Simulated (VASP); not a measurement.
Runs of VASP 6.6.1 on NaF. The structure is that of space group P6_3/mmc (No. 194), or close to it. The cells are those of the table. 

| level | cell | k mesh | gap on the mesh (eV) | pressure (GPa) |
| --- | --- | --- | --- | --- |
| PBE | a = 3.981, b = 3.981, c = 4.702 Å, angles 90.0, 90.0, 120.0°, 4 atoms | 6 × 6 × 4 | 5.39 | -1.1 |
| r2SCAN | a = 3.944, b = 3.944, c = 4.641 Å, angles 90.0, 90.0, 120.0°, 4 atoms | 6 × 6 × 6 | 6.17 | -2.6 |
| PBE | a = 3.868, b = 3.868, c = 4.551 Å, angles 90.0, 90.0, 120.0°, 4 atoms | 12 × 12 × 6 | 5.68 | (a) |
| r2SCAN | a = 3.906, b = 3.906, c = 4.596 Å, angles 90.0, 90.0, 120.0°, 4 atoms | 6 × 6 × 6 | (d) | -1.7 |
| PBE | a = 3.862, b = 3.862, c = 4.561 Å, angles 90.0, 90.0, 120.0°, 4 atoms | 6 × 6 × 4 | 5.68 | 2.6 |
| r2SCAN | a = 3.868, b = 3.868, c = 4.551 Å, angles 90.0, 90.0, 120.0°, 4 atoms | 12 × 12 × 6 | 6.35 | -0.5 |
| PBE | a = 3.942, b = 3.942, c = 4.656 Å, angles 90.0, 90.0, 120.0°, 4 atoms | 6 × 6 × 4 | (c) | (b) |
| PBE | a = 4.019, b = 4.019, c = 4.747 Å, angles 90.0, 90.0, 120.0°, 4 atoms | 6 × 6 × 4 | 5.30 | -2.0 |

Alike in all rows: task single point; potentials or basis VASP PAW PBE potentials, release 64 (Na_pv, F); no spin polarisation; cutoff (eV) 520; smearing gaussian 0.01 eV.

Fill in the values left out.

(a) 2.5; (b) -0.1; (c) 5.48; (d) 6.26.

Caveats: the structure was generated, so it needn't be the stable form of NaF; the PAW data sets were made with another functional, which shifts forces and pressure a little (at least some runs).

A k mesh can miss the band edges.

Wall times with 4 atoms in the input: PBE single point (5 runs), 11 to 39 s each; r2SCAN single point (3 runs), 79 s to 3.2 min each. They ran on one MPI rank of Intel Xeon 6975P-C (Granite Rapids). Launch command: `mpirun -np 1 vasp_std > vasp.out`. This isn't a like-for-like benchmark. The hosts were shared with other jobs, which can slow a run.
